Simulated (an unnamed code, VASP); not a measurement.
**Si3Sn: VASP beside the unnamed code**

Contents of INCAR:

```
ALGO = Normal ; EDIFF = 1E-7
ENCUT = 520 ; GGA = PE
ISIF = 2 ; ISMEAR = 0
LASPH = T ; LCHARG = F
LREAL = F ; LWAVE = F
NBANDS = 21 ; NELM = 80
PREC = Accurate ; SIGMA = 0.01
```

The input KPOINTS:

```
k-points
0
Gamma
  8 8 8
```

POSCAR

```
Si3Sn
1.0
    2.0239181888      1.1685097112      6.6336726362
   -2.0239181888      1.1685097112      6.6336726362
    0.0000000000     -2.3370194221      6.6336726362
Si Sn
3 1
Direct
    1.0061337069      0.0061337069      0.0061337069
    0.4931881578      0.4931881578      0.4931881578
    0.3753444186      0.3753444186      0.3753444186
    0.8753337167      0.8753337167      0.8753337167
```

Input for the unnamed code:

```yaml
crystal:
  lattice:
    - [2.0239181888, 1.1685097112, 6.6336726362]
    - [-2.0239181888, 1.1685097112, 6.6336726362]
    - [0.0, -2.3370194221, 6.6336726362]
  atoms:
    - { symbol: Si, position: [1.0061337069, 0.0061337069, 0.0061337069] }
    - { symbol: Si, position: [0.4931881578, 0.4931881578, 0.4931881578] }
    - { symbol: Si, position: [0.3753444186, 0.3753444186, 0.3753444186] }
    - { symbol: Sn, position: [0.8753337167, 0.8753337167, 0.8753337167] }
kpoints:
  mp_grid: { grid: [8, 8, 8] }
  band_path:
    path:
      - [0.0, 0.0, 0.0]
      - [-0.5, -0.5, -0.5]
      - [-0.5, -0.1873521333, -0.8126478667]
      - [-0.1873521333, 0.1873521333, -0.5]
      - [0.0, 0.0, -0.5]
      - [0.0, 0.3436760666, -0.3436760666]
      - [-0.3436760666, 0.0, -0.6563239334]
      - [-0.5, 0.0, -0.5]
      - [0.135417, -0.4375, -0.4375]
    npoints: 1
hamiltonian:
  xc: pbe
scf:
  occupations: { method: fixed }
  n_extra_bands: 5
output:
  forces: true
  stress: true
  eigenvalues: true
```

Alike in both runs: task single point; functional PBE; k mesh 8 × 8 × 8; no spin polarisation.

|  | VASP | unnamed code |
| --- | --- | --- |
| version | VASP 6.6.1 | unnamed code |
| potentials or method | VASP PAW PBE potentials, release 64 (Si, Sn_d) | plane waves, PAW |
| plane-wave cutoff (eV) | 520 | 420 |
| occupations | gaussian, width 0.01 eV | fixed |
| valence electrons in the cell | 26 | 26 |

|  | VASP | unnamed code | unnamed code less VASP |
| --- | --- | --- | --- |
| gap on the k mesh at the Fermi level (eV) | 0.20 | 0.20 | +0.001 |
| pressure (GPa) | 1.4 | 1.5 | +0.09 |
| traceless stress, the component that is largest in VASP (GPa) | 0.11 | 0.11 | -0.004 |
| rms of the force components (eV/Å) | 0.030 | 0.032 | +0.0026 |

Atom by atom the forces differ by 0.003 eV/Å (rms over components).

How long it took:

|  | VASP | unnamed code |
| --- | --- | --- |
| wall time | not given | 3.4 s |
| run on | 1 core | 2 threads |
| processor | Intel Xeon 8259CL | Intel Xeon 6975P-C (Granite Rapids) |
| launch command | `mpirun -np 1 vasp_std > vasp.out` | `dft run input.yaml --threads 2 --pin off --max-ram 2764MiB --backend cpu --events-out ev --progress --plain --runs-dir out` |

Each run was timed once on a shared host, so it is rough. A run may also have computed things that aren't shown. The unnamed code was a development build. These times show the scale of the cost.
